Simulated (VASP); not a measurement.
## Y16C (a cell with a defect): relaxation of the atoms with PBE

Y16C (a cell with a defect):

```
CELL_PARAMETERS angstrom
-3.65000 -6.32198 0.00000
5.47500 -3.16099 0.00000
0.00000 0.00000 11.46830
ATOMIC_POSITIONS crystal
Y 0.75000 0.50000 0.00000
Y 0.50000 0.33333 0.25000
Y 0.75000 0.50000 0.50000
Y 0.50000 0.33333 0.75000
Y 0.50000 0.00000 0.00000
Y 0.25000 0.83333 0.25000
Y 0.50000 0.00000 0.50000
Y 0.25000 0.83333 0.75000
Y 0.25000 0.50000 0.00000
Y 0.00000 0.33333 0.25000
Y 0.25000 0.50000 0.50000
Y 0.00000 0.33333 0.75000
Y 0.00000 0.00000 0.00000
Y 0.75000 0.83333 0.25000
Y 0.00000 0.00000 0.50000
Y 0.75000 0.83333 0.75000
C 0.25626 0.49974 0.18904
```

* Program: VASP 6.6.1
* Task: relaxation of the atoms
* Functional: PBE
* Potentials or basis: VASP PAW PBE potentials, release 64 (Y_sv, C)
* Cutoff: 520 eV
* k mesh: 3 × 3 × 2
* Occupations: gaussian, width 0.1 eV
* Spin: no spin polarisation
* Dipole correction: no
* Further INCAR settings: LREAL = Auto; ALGO = Normal; EDIFF = 1e-06; IBRION = 2; EDIFFG = -0.03; NSW = 80

The energy gained by relaxing is 18.3 meV/atom. The ionic steps are 30 and the pressure after relaxing is 0.4 GPa. The largest force after relaxing is 0.023 eV/Å. The band gap on the k mesh is zero (bands 90 and 91 overlap by 0.19 eV).

Forces on the atoms (eV/Å):
```
Y    0.001 -0.003 -0.023
Y   -0.017 -0.007 -0.009
Y   -0.002 -0.001  0.002
Y    0.006  0.005  0.000
Y    0.002  0.007 -0.006
Y    0.011 -0.004 -0.012
Y    0.000  0.001 -0.004
Y    0.003  0.000  0.010
Y    0.003 -0.003 -0.001
Y   -0.002  0.009 -0.009
Y   -0.004  0.002  0.010
Y   -0.002 -0.007  0.002
Y   -0.007 -0.006 -0.004
Y   -0.006  0.006  0.013
Y   -0.001 -0.003 -0.004
Y    0.005  0.000  0.018
C    0.010  0.003  0.018
```

Stress tensor (GPa, compression positive):
```
 0.82  0.11  0.00
 0.11  0.96  0.00
 0.00  0.00 -0.59
```

Step by step:
```
step  energy change (eV)  largest force (eV/Å)  pressure (GPa)
   1              0.0000                1.1134            1.21
   2             -0.1327                0.3227            0.87
   3             -0.1520                0.3527            0.71
   4             -0.1813                0.2655            0.67
   5             -0.1978                0.3011            0.62
   6             -0.2121                0.2107            0.68
   7             -0.2152                0.1570            0.73
   8             -0.2213                0.1047            0.71
   9             -0.2306                0.2298            0.65
  10             -0.2359                0.1590            0.64
  11             -0.2439                0.2383            0.60
  12             -0.2490                0.2250            0.59
  13             -0.2611                0.2147            0.57
  14             -0.2682                0.3427            0.54
  15             -0.2718                0.3045            0.52
  16             -0.2757                0.2554            0.50
  17             -0.2779                0.2291            0.46
  18             -0.2850                0.1904            0.44
  19             -0.2972                0.1536            0.38
  20             -0.2984                0.1993            0.35
  21             -0.3029                0.0838            0.36
  22             -0.3043                0.1252            0.37
  23             -0.3063                0.0797            0.39
  24             -0.3072                0.0744            0.41
  25             -0.3085                0.0400            0.39
  26             -0.3091                0.0489            0.37
  27             -0.3101                0.0335            0.38
  28             -0.3103                0.0518            0.39
  29             -0.3107                0.0439            0.40
  30             -0.3107                0.0234            0.39
```

Final structure:
```yaml
crystal:
  lattice:
    - [-3.65000, -6.32198, 0.00000]
    - [5.47500, -3.16099, 0.00000]
    - [0.00000, 0.00000, 11.46830]
  atoms:
    - { symbol: Y, position: [0.75028, 0.49875, 0.98688] }
    - { symbol: Y, position: [0.52017, 0.32531, 0.24678] }
    - { symbol: Y, position: [0.75023, 0.49992, 0.50638] }
    - { symbol: Y, position: [0.49551, 0.33370, 0.74656] }
    - { symbol: Y, position: [0.50559, 0.99938, 0.99035] }
    - { symbol: Y, position: [0.25050, 0.86164, 0.24724] }
    - { symbol: Y, position: [0.50517, 0.99991, 0.50283] }
    - { symbol: Y, position: [0.25047, 0.82569, 0.74610] }
    - { symbol: Y, position: [0.25026, 0.49929, 0.02435] }
    - { symbol: Y, position: [0.98052, 0.32514, 0.24683] }
    - { symbol: Y, position: [0.25030, 0.49947, 0.46802] }
    - { symbol: Y, position: [0.00525, 0.33380, 0.74644] }
    - { symbol: Y, position: [0.99513, 0.99954, 0.99026] }
    - { symbol: Y, position: [0.75057, 0.82434, 0.24653] }
    - { symbol: Y, position: [0.99551, 0.99979, 0.50284] }
    - { symbol: Y, position: [0.75044, 0.83943, 0.74630] }
    - { symbol: C, position: [0.25038, 0.50130, 0.24437] }
```

Levels at points of the mesh, in eV from the Fermi level:
| k point | band 88 | band 89 | band 90 | band 91 | band 92 | band 93 |
| --- | --- | --- | --- | --- | --- | --- |
| (0.00, 0.00, 0.00) | -0.11 | -0.07 | 0.01 | 0.10 | 0.15 | 0.15 |
| (0.00, 0.00, 0.50) | -0.23 | -0.23 | -0.10 | -0.03 | -0.01 | 0.00 |

Wall time 83 min on 4 MPI ranks on Intel(R) Xeon(R) 6975P-C (Granite Rapids), with other jobs on the host, peak memory 0.83 GiB a rank.
